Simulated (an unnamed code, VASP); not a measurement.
Mo: VASP beside the unnamed code

```xyz
1
Lattice="-1.5558 1.5558 1.5558 1.5558 -1.5558 1.5558 1.5558 1.5558 -1.5558" Properties=species:S:1:pos:R:3 pbc="T T T"
Mo    0.0000    0.0000    0.0000
```

Alike in both runs: functional LDA; k mesh 16 × 16 × 16; occupations fermi-dirac, width 0.15 eV; no spin polarisation.

The unnamed code relaxed the structure, and its values are those at the end. VASP's run is a single point on that final structure, the one shown.

|  | VASP | unnamed code |
| --- | --- | --- |
| version | VASP 6.6.1 | unnamed code |
| potentials or method | VASP PAW LDA potentials, release 64 (Mo_sv), cutoff 520 eV | scalar-relativistic, plane waves, PAW |
| valence electrons in the cell | 14 | 14 |

VASP gave:

- gap on the k mesh at the Fermi level (eV): none
- pressure (GPa): 1.1

Problem. Which values does the unnamed code return?

Solution. gap on the k mesh at the Fermi level (eV): none; pressure (GPa): 0.0.

LDA's correlation is that of Perdew and Zunger in VASP and of Perdew and Wang (1992) in the unnamed code. A gap of «none» marks a metal or a gap that the smearing closes.

Run times:

- unnamed code: 1.5 s of wall time on 4 threads of an Intel Xeon Platinum 8375C (Ice Lake), started by `dft run input.yaml --threads 4 --pin off --max-ram 10240MiB --backend cpu --events-out ev --progress --plain --runs-dir out`.

Each run was timed once on a host shared with other jobs, which can slow it. The unnamed code's time covers its whole relaxation, of 4 steps. The unnamed code was a development build.
